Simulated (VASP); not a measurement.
# TiB2 (P6/mmm) in VASP: single point with PBEsol

Aim: the single point of TiB2 with PBEsol.

Everything below comes from runs of VASP 6.6.1. Logs are shortened: lines on timing, memory, paths and dates and some standing lists are left out, and cuts for length are marked.

**1. The cell of the first run**

Symmetry: P6/mmm, No. 191, hexagonal system. Conventional cell: a = 3.017 Å, b = 3.017 Å, c = 3.184 Å, α = 90.00°, β = 90.00°, γ = 120.00°. Within 3.2 Å of Ti (site symmetry 6/mmm) lie 12 B at 2.36 Å and 8 Ti at 3.02 to 3.18 Å. Within 2.4 Å of B (site symmetry -6m2) lie 3 B at 1.74 Å and 6 Ti at 2.36 Å.

**2. Single point, PBEsol**

INCAR

```
SYSTEM = TiB2
ALGO     = Normal         ! electronic algorithm
EDIFF    = 1E-6           ! SCF threshold, eV
ENCUT    = 500            ! plane-wave cutoff, eV
GGA      = PS             ! functional
GGA_COMPAT= .False.      
ISIF     = 2              ! what is computed and relaxed
ISMEAR   = 0              ! smearing method
LASPH    = .True.         ! aspherical terms in the spheres
LCHARG   = .False.        ! write CHGCAR
LREAL    = .False.        ! projectors in reciprocal space
LWAVE    = .False.        ! write WAVECAR
NBANDS   = 16             ! bands
NELM     = 120            ! most SCF steps
PREC     = Accurate       ! precision mode
SIGMA    = 0.1            ! smearing width, eV
```

KPOINTS

```
k-points
0
Gamma
  15 15 14
  0 0 0
```

POSCAR

```
TiB2
1.0
    3.0174023140      0.0000000029      0.0000000000
   -1.5087011595      2.6131470559      0.0000000000
    0.0000000000      0.0000000000      3.1843930487
Ti B
1 2
Direct
    0.0000000000      0.0000000000      0.0000000000
    0.3333333333      0.6666666667      0.5000000000
    0.6666666667      0.3333333333      0.5000000000
```

Potentials or basis: VASP PAW PBE potentials, release 64 (Ti_sv, B).

Launch:

```
$ cat potpaw_PBE.64/Ti_sv/POTCAR potpaw_PBE.64/B/POTCAR > POTCAR
$ mpirun -np 1 vasp_std > vasp.out
```

OUTCAR:

```text
SYSTEM = TiB2
   EDIFF = 1E-6
   ENCUT = 500
   GGA = PS
   ISIF = 2
   ISMEAR = 0
   LASPH = .True.
   LREAL = .False.
   NELM = 120
   PREC = Accurate

 ion  position               nearest neighbor table
   1  0.000  0.000  0.000-   2 2.36   3 2.36   2 2.36   3 2.36   2 2.36   2 2.36   3 2.36   3 2.36
                             3 2.36   3 2.36   2 2.36   2 2.36
   2  0.333  0.667  0.500-   3 1.74   3 1.74   3 1.74   1 2.36   1 2.36   1 2.36   1 2.36   1 2.36
                             1 2.36
   3  0.667  0.333  0.500-   2 1.74   2 1.74   2 1.74   1 2.36   1 2.36   1 2.36   1 2.36   1 2.36
                             1 2.36

  LATTYP: Found a hexagonal cell.
 ALAT       =     3.0174023140
 C/A-ratio  =     1.0553425488

  Lattice vectors:

 A1 = (   3.0174023140,   0.0000000029,   0.0000000000)
 A2 = (  -1.5087011595,   2.6131470559,   0.0000000000)
 A3 = (   0.0000000000,   0.0000000000,   3.1843930487)

Analysis of symmetry for initial positions (statically):
=====================================================================
 Subroutine PRICEL returns:
 Original cell was already a primitive cell.

 Routine SETGRP: Setting up the symmetry group for a
 hexagonal supercell.

 Subroutine GETGRP returns: Found 24 space group operations
 (whereof 24 operations were pure point group operations)
 out of a pool of 24 trial point group operations.

The static configuration has the point symmetry D_6h.

Analysis of symmetry for dynamics (positions and initial velocities):
=====================================================================
 Subroutine PRICEL returns:
 Original cell was already a primitive cell.

 Routine SETGRP: Setting up the symmetry group for a
 hexagonal supercell.

 Subroutine GETGRP returns: Found 24 space group operations
 (whereof 24 operations were pure point group operations)
 out of a pool of 24 trial point group operations.

The dynamic configuration has the point symmetry D_6h.

 Subroutine INISYM returns: Found 24 space group operations
 (whereof 24 operations are pure point group operations),
 and found     1 'primitive' translations

----------------------------------------------------------------------------------------

                                     Primitive cell

  volume of cell :      25.1087

  direct lattice vectors                    reciprocal lattice vectors
     3.017402314  0.000000003  0.000000000     0.331410894  0.191340169  0.000000000
    -1.508701159  2.613147056  0.000000000    -0.000000000  0.382680338  0.000000000
     0.000000000  0.000000000  3.184393049     0.000000000  0.000000000  0.314031586

  length of vectors
     3.017402314  3.017402314  3.184393049     0.382680338  0.382680338  0.314031586

  position of ions in fractional coordinates (direct lattice)
     0.000000000  0.000000000  0.000000000
     0.333333333  0.666666667  0.500000000
     0.666666667  0.333333333  0.500000000

  ion indices of the primitive-cell ions
   primitive index   ion index
                 1           1
                 2           2
                 3           3

----------------------------------------------------------------------------------------

 KPOINTS: k-points

Automatic generation of k-mesh.
 Grid dimensions read from file:
 generate k-points for:   15   15   14

 Generating k-lattice:

  Cartesian coordinates                     Fractional coordinates (reciprocal lattice)
     0.022094060  0.012756011  0.000000000     0.066666667 -0.000000000  0.000000000
    -0.000000000  0.025512023  0.000000000     0.000000000  0.066666667  0.000000000
     0.000000000  0.000000000  0.022430828     0.000000000  0.000000000  0.071428571

  Length of vectors
     0.025512023  0.025512023  0.022430828

  Shift w.r.t. Gamma in fractional coordinates (k-lattice)
     0.000000000  0.000000000  0.000000000

 Subroutine IBZKPT returns following result:
 ===========================================

 Found    216 irreducible k-points:

 Following reciprocal coordinates:
            Coordinates               Weight
  0.000000  0.000000  0.000000      1.000000
  0.066667  0.000000  0.000000      6.000000
  0.133333  0.000000  0.000000      6.000000
  0.200000  0.000000  0.000000      6.000000
  0.266667  0.000000  0.000000      6.000000
  0.333333  0.000000  0.000000      6.000000
[... 16 lines left out ...]
  0.333333  0.200000  0.000000     12.000000
  0.400000  0.200000  0.000000      6.000000
 [... further k-points ...]
   k-points           NKPTS =    216   k-points in BZ     NKDIM =    216   number of bands    NBANDS=     16
   number of dos      NEDOS =    301   number of ions     NIONS =      3
   total plane-waves  NPLWV =  13824
   dimension x,y,z NGX =    24 NGY =   24 NGZ =   24
   dimension x,y,z NGXF=    48 NGYF=   48 NGZF=   48
   ions per type =               1   2
   NGX,Y,Z   is equivalent  to a cutoff of  13.22, 13.22, 12.53 a.u.
   NGXF,Y,Z  is equivalent  to a cutoff of  26.45, 26.45, 25.06 a.u.
 SYSTEM =  TiB2
   PREC   = accura    normal or accurate (medium, high low for compatibility)
   ISTART =      0    job   : 0-new  1-cont  2-samecut
   ICHARG =      2    charge: 1-file 2-atom 10-const
   ISPIN  =      1    spin polarized calculation?
   LNONCOLLINEAR =      F non collinear calculations
   LSORBIT =      F    spin-orbit coupling
   LASPH  =      T    aspherical Exc in radial PAW
   ENCUT  =  500.0 eV  36.75 Ry    6.06 a.u.   5.50  5.50  5.81*2*pi/ulx,y,z
   NELM   =    120;   NELMIN=  2; NELMDL= -5     # of ELM steps
   EDIFF  = 0.1E-05   stopping-criterion for ELM
   LREAL  =      F    real-space projection
   EDIFFG = 0.1E-04   stopping-criterion for IOM
   NSW    =      0    number of steps for IOM
   IBRION =     -1    ionic relax: 0-MD 1-quasi-New 2-CG
   NFREE  =      0    steps in history (QN), initial steepest desc. (CG)
   ISIF   =      2    stress and relaxation
   ISYM   =      2    0-nonsym 1-usesym 2-fastsym
   POTIM  = 0.5000    time-step for ionic-motion
   TEBEG  =    0.0;   TEEND  =   0.0 temperature during run
   PSTRESS=    0.0 pullay stress
   NELECT =      18.0000    total number of electrons
   NUPDOWN=      -1.0000    fix difference up-down
   EMIN   =  10.00;   EMAX   =-10.00  energy-range for DOS
   EFERMI =   0.00;   METHOD = LEGACY
   ISMEAR =     0;   SIGMA  =   0.10  broadening in eV -4-tet -1-fermi 0-gaus
   EFERMI_NEDOS =   21; number of points for ismear=-14 and -15
   IALGO  =     38    algorithm
   IMIX   =      4    mixing-type and parameters
     AMIX     =   0.40;   BMIX     =  1.00
     AMIX_MAG =   1.60;   BMIX_MAG =  1.00
  volume/ion in A,a.u.               =       8.37        56.48
  Fermi-wavevector in a.u.,A,eV,Ry     =   1.465180  2.768789 29.208354  2.146753
  Thomas-Fermi vector in A             =   2.581068
   LORBIT       =      0    0 simple, 1 ext, 2 COOP (PROOUT), +10 PAW based schemes
   GGA     = PS    functional components
   LHFCALC =     F    Hartree Fock is set to
   AEXX    =    0.0000 exact exchange contribution
   IVDW    =     0    specifies the selected vdW correction
   LEPSILON=     F    determine dielectric tensor
   LRPA    =     F    only Hartree local field effects (RPA)
 non-spin polarized calculation
 Gauss-broadening in eV      SIGMA  =   0.10
  energy-cutoff  :      500.00
  volume of cell :       25.11
 maximum number of plane-waves:       660
 NGX is ok and might be reduce to    24

 number of electron      17.9999998 magnetization

 Free energy of the ion-electron system (eV)
  ---------------------------------------------------
  ext. energy  EPLUGINS =         0.00000000
  ---------------------------------------------------
  free energy    TOTEN  =       -25.79263659 eV

  energy without entropy =      -25.79079609  energy(sigma->0) =      -25.79171634

 E-fermi :  10.1635     XC(G=0): -12.9783

 val. band max:       10.1624159427   @ k =   0.2000   0.2000   0.1429
 cond. band min:      10.1738500760   @ k =   0.0000   0.0000   0.3571
 fundamental gap:      0.0114341333
 Fermi energy:        10.1634755841

 k-point     1 :       0.0000    0.0000    0.0000
  band No.  band energies     occupation
      1     -46.4891      2.00000
      2     -22.9478      2.00000
      3     -22.6261      2.00000
      4     -22.6261      2.00000
      5      -3.4297      2.00000
      6       7.4398      2.00000
[... 8 lines left out ...]
     15      15.9274      0.00000
     16      17.1481      0.00000

 k-point     2 :       0.0667    0.0000    0.0000
  band No.  band energies     occupation
      1     -46.4865      2.00000
      2     -22.9446      2.00000
      3     -22.6455      2.00000
      4     -22.6305      2.00000
      5      -3.3427      2.00000
      6       7.1929      2.00000
[... 8 lines left out ...]
     15      16.5036      0.00000
     16      17.4188      0.00000

 k-point     3 :       0.1333    0.0000    0.0000
  band No.  band energies     occupation
      1     -46.4793      2.00000
      2     -22.9355      2.00000
      3     -22.7001      2.00000
      4     -22.6428      2.00000
      5      -3.0853      2.00000
      6       6.5248      2.00000
[... 8 lines left out ...]
     15      17.7151      0.00000
     16      18.2369      0.00000

 k-point     4 :       0.2000    0.0000    0.0000
  band No.  band energies     occupation
      1     -46.4686      2.00000
      2     -22.9221      2.00000
      3     -22.7797      2.00000
      4     -22.6610      2.00000
      5      -2.6672      2.00000
      6       5.5960      2.00000
[... 8 lines left out ...]
     15      18.1491      0.00000
     16      19.2067      0.00000
[... 324 lines left out ...]
 k-point    22 :       0.2667    0.2000    0.0000
  band No.  band energies     occupation
      1     -46.4331      2.00000
      2     -22.9759      2.00000
      3     -22.8775      2.00000
      4     -22.7849      2.00000
      5      -0.5111      2.00000
      6       3.1306      2.00000
[... 8 lines left out ...]
     15      18.9781      0.00000
     16      20.2195      0.00000

 k-point    23 :       0.3333    0.2000    0.0000
  band No.  band energies     occupation
      1     -46.4272      2.00000
      2     -23.0007      2.00000
      3     -22.8701      2.00000
      4     -22.8124      2.00000
      5       0.3301      2.00000
      6       2.2097      2.00000
[... 8 lines left out ...]
     15      19.0729      0.00000
     16      20.2895      0.00000

 k-point    24 :       0.4000    0.2000    0.0000
  band No.  band energies     occupation
      1     -46.4251      2.00000
      2     -23.0091      2.00000
      3     -22.8675      2.00000
      4     -22.8225      2.00000
      5       1.2312      2.00000
      6       1.2697      2.00000
[... 8 lines left out ...]
     15      19.1287      0.00000
     16      20.3091      0.00000

 [... further k-points ...]

------------------------ aborting loop because EDIFF is reached ----------------------------------------

  FORCE on cell =-STRESS in cart. coord.  units (eV):
  Direction    XX          YY          ZZ          XY          YZ          ZX
  --------------------------------------------------------------------------------------
  -------------------------------------------------------------------------------------
  Total        0.0747960      0.0747960      0.0554619      0.0000000     -0.0000000      0.0000000
  in kB        4.7727133      4.7727133      3.5390109      0.0000000     -0.0000000      0.0000000
  external PRESSURE =       4.3614792 kB  Pullay stress =       0.0000000 kB

 VOLUME and BASIS-vectors are now :
 -----------------------------------------------------------------------------
  energy-cutoff  :      500.00
  volume of cell :       25.11
      direct lattice vectors                 reciprocal lattice vectors
     3.017402314  0.000000003  0.000000000     0.331410894  0.191340169  0.000000000
    -1.508701159  2.613147056  0.000000000    -0.000000000  0.382680338  0.000000000
     0.000000000  0.000000000  3.184393049     0.000000000  0.000000000  0.314031586

 POSITION                                       TOTAL-FORCE (eV/Angst)
 -----------------------------------------------------------------------------------
      0.00000      0.00000      0.00000        -0.000000      0.000000      0.000000
     -0.00000      1.74210      1.59220         0.000000     -0.000000      0.000000
      1.50870      0.87105      1.59220        -0.000000      0.000000     -0.000000
 -----------------------------------------------------------------------------------
    total drift:                               -0.000000      0.000000      0.000000

  FREE ENERGIE OF THE ION-ELECTRON SYSTEM (eV)
  ---------------------------------------------------
  free  energy   TOTEN  =       -25.7926365862 eV

  energy  without entropy=      -25.7907960949  energy(sigma->0) =      -25.79171634
```

Wall time 39 s (1 thread of Intel Xeon (Emerald Rapids), shared host); peak memory 0.2 GiB.

Results:

```yaml
Free_energy: -25.7926 eV
Pressure: 0.4 GPa
Band_gap_on_the_k_mesh: zero (bands 9 and 10 overlap by 0.63 eV)
```

Caveat: the PAW data sets were made with another functional, which shifts forces and pressure a little.
